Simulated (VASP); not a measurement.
A run of VASP 6.6.1:

The input POSCAR:

```
ZnNi
1.0
    2.7044977756      0.0000000000      0.0000000000
    0.0000000000      2.7044977756      0.0000000000
    0.0000000000      0.0000000000      3.1568645985
Zn Ni
1 1
Direct
    0.5000000000      0.5000000000      0.5000000000
    0.0000000000      0.0000000000      0.0000000000
```

Contents of INCAR.step1:

```
SYSTEM = ZnNi
  ALGO = Normal
  EDIFF = 1E-4
  ENCUT = 520
  GGA = PE
  ISMEAR = 0
  LASPH = .True.
  LCHARG = .False.
  LREAL = .False.
  LWAVE = .True.
  NBANDS = 18
  NELM = 100
  PREC = Accurate
  SIGMA = 0.1
```

Contents of INCAR.step2:

```
SYSTEM = ZnNi
  ALGO = Normal
  EDIFF = 1E-6
  ENCUT = 520
  ISIF = 2
  ISMEAR = 0
  ISTART = 1
  LASPH = .True.
  LCHARG = .False.
  LMIXTAU = .True.
  LREAL = .False.
  LWAVE = .False.
  METAGGA = R2SCAN
  NBANDS = 18
  NELM = 100
  PREC = Accurate
  SIGMA = 0.1
```

File KPOINTS:

```
k-points
0
Gamma
  20 20 16
  0 0 0
```

Potentials or basis: VASP PAW PBE potentials, release 64 (Zn, Ni).

Command:

```console
$ cat potpaw_PBE.64/Zn/POTCAR potpaw_PBE.64/Ni/POTCAR > POTCAR
$ cp INCAR.step1 INCAR
$ mpirun -np 1 vasp_std > vasp.out
$ cp INCAR.step2 INCAR
$ mpirun -np 1 vasp_std > vasp.out
```

Hardware: 1 thread of Intel(R) Xeon(R) 6975P-C (Granite Rapids), with other jobs on the host.

Q: Estimate the wall time of this run.

A: Run time: 3.9 min on 1 thread of Intel(R) Xeon(R) 6975P-C (Granite Rapids), with other jobs on the host, peak memory 0.35 GiB. Counts: k points 594.
